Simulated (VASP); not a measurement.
Input of a VASP 6.6.1 run:

INCAR

```
ALGO = Normal
DIPOL = 0.5 0.5 0.383
EDIFF = 1E-6
ENCUT = 400
GGA = PE
GGA_COMPAT = F
IDIPOL = 3
ISIF = 2
ISMEAR = 0
IVDW = 12
LASPH = T
LCHARG = F
LDIPOL = T
LREAL = F
LWAVE = F
NBANDS = 35
NELM = 120
NELMDL = -8
PREC = Accurate
SIGMA = 0.05
```

KPOINTS

```
k-points
0
Gamma
  9 9 1
```

Contents of POSCAR:

```
WS2
1.0
    3.1595945778      0.0000000000      0.0000000000
   -1.5797972889      2.7362891701      0.0000000000
    0.0000000000      0.0000000000     23.8037625957
W S
2 4
Direct
    0.0000000000      0.0000000000      0.2552512707
    0.6666666667     -0.6666666667      0.5111722106
    0.3333333333      0.6666666667      0.3214567977
    0.3333333333      0.6666666667      0.1890457436
    1.0000000000      0.0000000000      0.5773777377
    1.0000000000      0.0000000000      0.4449666835
```

Potentials or basis: VASP PAW PBE potentials, release 64 (W_sv, S).

Run with:

```console
$ cat potpaw_PBE.64/W_sv/POTCAR potpaw_PBE.64/S/POTCAR > POTCAR
$ mpirun -np 1 vasp_std > vasp.out
```

Q: Predict the largest force.

A: 0.063 eV/Å.

Q: What does it give for the dispersion energy per atom?

A: -0.369 eV.

Forces in eV/Å, atoms in the order of the input:
```
W    0.000  0.000  0.039
W    0.000  0.000 -0.063
S    0.000  0.000 -0.038
S    0.000  0.000  0.008
S    0.000  0.000 -0.002
S    0.000  0.000  0.054
```

Cost: the PBE+D3(BJ) single point behind this (6 atoms in its input) needed 51 s (wall time) on one MPI rank of Intel Xeon Platinum 8559C (Emerald Rapids). The host was shared with other jobs.
